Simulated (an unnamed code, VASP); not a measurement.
One calculation of GaP, two programs

File INCAR:

```
PREC     = Accurate       # precision mode
ENCUT    = 520            # plane-wave cutoff, eV
EDIFF    = 1E-6           # SCF threshold, eV
ISMEAR   = 0              # smearing method
SIGMA    = 0.05           # smearing width, eV
LREAL    = False          # projectors in reciprocal space
LASPH    = True           # aspherical terms in the spheres
NELM     = 60             # most SCF steps
ALGO     = Normal         # electronic algorithm
ISIF     = 2              # what is computed and relaxed
LWAVE    = False          # write WAVECAR
LCHARG   = True           # write CHGCAR
GGA      = CA             # functional
LELF     = True           # ELF
LVHAR    = True         
NBANDS   = 26             # bands
```

File KPOINTS:

```
regular mesh
0
Gamma
  9 9 9
```

POSCAR

```
GaP
1.0
    2.0683039172      1.1941358234      5.7256167906
   -2.0683039172      1.1941358234      5.7256167906
    0.0000000000     -2.3882716468      5.7256167906
Ga P
2 2
Direct
    0.4359784395      0.4359784395      0.4359784395
    0.5640215605      0.5640215605      0.5640215605
    0.0580350955      0.0580350955      0.0580350955
    0.9419649045      0.9419649045      0.9419649045
```

Input for the unnamed code:

```yaml
crystal:
  lattice:
    - [2.0683039172, 1.1941358234, 5.7256167906]
    - [-2.0683039172, 1.1941358234, 5.7256167906]
    - [0.0, -2.3882716468, 5.7256167906]
  atoms:
    - { symbol: Ga, position: [0.4359784395, 0.4359784395, 0.4359784395] }
    - { symbol: Ga, position: [0.5640215605, 0.5640215605, 0.5640215605] }
    - { symbol: P, position: [0.0580350955, 0.0580350955, 0.0580350955] }
    - { symbol: P, position: [0.9419649045, 0.9419649045, 0.9419649045] }
basis:
  ecutwfc: 420
kpoints:
  mp_grid: { grid: [9, 9, 9] }
hamiltonian:
  xc: lda
  pseudopotentials: { kind: paw, paw: { folder: soft_1 } }
scf:
  occupations: { method: gaussian, width: 0.05 }
output:
  forces: true
  stress: true
  eigenvalues: true
```

Alike in both runs: task single point; functional LDA; k mesh 9 × 9 × 9; occupations gaussian, width 0.05 eV; no spin polarisation.

```csv
,VASP,unnamed code
version,VASP 6.6.1,unnamed code
potentials or method,"VASP PAW LDA potentials, release 64 (Ga_d, P)","scalar-relativistic, plane waves, PAW"
plane-wave cutoff (eV),520,420
valence electrons in the cell,36,36
```

```csv
,VASP,unnamed code,unnamed code less VASP
gap on the k mesh at the Fermi level (eV),none,none,-
pressure (GPa),0.5,0.5,-0.02
"traceless stress, the component that is largest in VASP (GPa)",24.61,24.70,+0.085
rms of the force components (eV/Å),1.571,1.597,+0.0252
```

The unnamed code warns that its potentials were made for another functional, while VASP's fit it. LDA's correlation is that of Perdew and Zunger in VASP and of Perdew and Wang (1992) in the unnamed code. Atom by atom the forces differ by 0.040 eV/Å (rms over components). A gap of «none» marks a metal or a gap that the smearing closes.

Run times:

- unnamed code: 8.7 s of wall time on 1 thread of an Intel Xeon Platinum 8259CL (Skylake/Cascade Lake), started by `dft run input.yaml --threads 1 --pin off --max-ram 2048MiB --backend cpu --events-out ev --progress --plain --runs-dir out`.

Each run was timed once on a shared host, so it is rough. A time includes anything else that the run computed. The unnamed code was a development build.
